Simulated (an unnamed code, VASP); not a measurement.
B5As4 in VASP and in the unnamed code

```
CELL_PARAMETERS angstrom
3.40035 0.00000 0.00000
0.00000 3.40035 0.00000
0.00000 0.00000 24.61764
ATOMIC_POSITIONS crystal
B 0.50000 0.50000 0.30466
B 0.00000 0.00000 0.40233
B 0.50000 0.50000 0.50000
B 0.00000 0.00000 0.59767
B 0.50000 0.50000 0.69534
As 0.50000 0.00000 0.35349
As 0.00000 0.50000 0.45116
As 0.50000 0.00000 0.54884
As 0.00000 0.50000 0.64651
```

Alike in both runs: task single point; functional PBE; k mesh 12 × 12 × 1; occupations gaussian, width 0.05 eV; no spin polarisation.

```csv
,VASP,unnamed code
version,VASP 6.6.1,unnamed code
potentials or method,"VASP PAW PBE potentials, release 64 (B, As)","scalar-relativistic, plane waves, PAW"
plane-wave cutoff (eV),520,420
valence electrons in the cell,35,75
```

|  | VASP | unnamed code | unnamed code less VASP |
| --- | --- | --- | --- |
| gap on the k mesh at the Fermi level (eV) | none | none | - |
| rms of the force components (eV/Å) | 0.482 | 0.486 | +0.0046 |
| work function, face that differs most (eV) | 5.82 | 5.83 | +0.002 |

A gap of «none» marks a metal or a gap that the smearing closes. With one functional, cell and mesh, what is left measures potentials, basis and numerics. VASP's potentials hold 35 valence electrons a cell and the unnamed code's 75, so a difference there can come from the potentials and not from the codes.

Time and hardware:

|  | VASP | unnamed code |
| --- | --- | --- |
| wall time | not given | 125 s |
| run on | 1 core | 1 thread |
| processor | Intel Xeon 6975P-C (Granite Rapids) | Intel Xeon at 2.5 GHz (Skylake/Cascade Lake) |
| launch command | `mpirun -np 1 vasp_std > vasp.out` | `dft run input.yaml --threads 1 --pin off --max-ram 2560MiB --backend cpu --events-out ev --progress --plain --runs-dir out` |

Each run was timed once on a shared host, so it is rough. A time includes anything else that the run computed. The unnamed code was a development build.
